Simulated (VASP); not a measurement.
Crystal: V.

```xyz
1
Lattice="-1.4986 1.4986 1.4986 1.4986 -1.4986 1.4986 1.4986 1.4986 -1.4986" Properties=species:S:1:pos:R:3 pbc="T T T"
V     0.0000    0.0000    0.0000
```

```yaml
Program: VASP 6.6.1
Task: relaxation of cell and atoms
Functional: PBE
Dispersion: D3(BJ)
Potentials_or_basis: VASP PAW PBE potentials, release 64 (V_sv)
Cutoff: 500 eV
k_mesh: 20 × 20 × 20
Occupations: gaussian, width 0.1 eV
Spin: no spin polarisation
```

At the start: pressure -8.4 GPa; volume 13.46 Å³/atom.

Question: Where does the relaxation end?

Answer: Over 4 steps the energy falls by 16.1 meV/atom and the volume is 12.86 Å³/atom (-4.4 %); space group Im-3m (No. 229, to 0.1 Å) before and after.

Step by step:
```tsv
step	energy change (eV)	largest force (eV/Å)	pressure (GPa)	volume (Å³)
1	0.0000	0.0000	-8.36	13.46
2	0.0121	0.0000	12.97	12.14
3	-0.0161	0.0000	-0.12	12.88
4	-0.0161	0.0000	0.06	12.86
```

Final structure:
```
V
1.0
    -1.47605    1.47605    1.47605
     1.47605   -1.47605    1.47605
     1.47605    1.47605   -1.47605
V
1
Direct
  0.00000 0.00000 0.00000
```

The PBE+D3(BJ) cell relaxation behind this took 50 s of wall time on one MPI rank of Intel Xeon 8481C. Launch command: `mpirun -np 1 vasp_std > vasp.out`. The host was shared with other jobs.
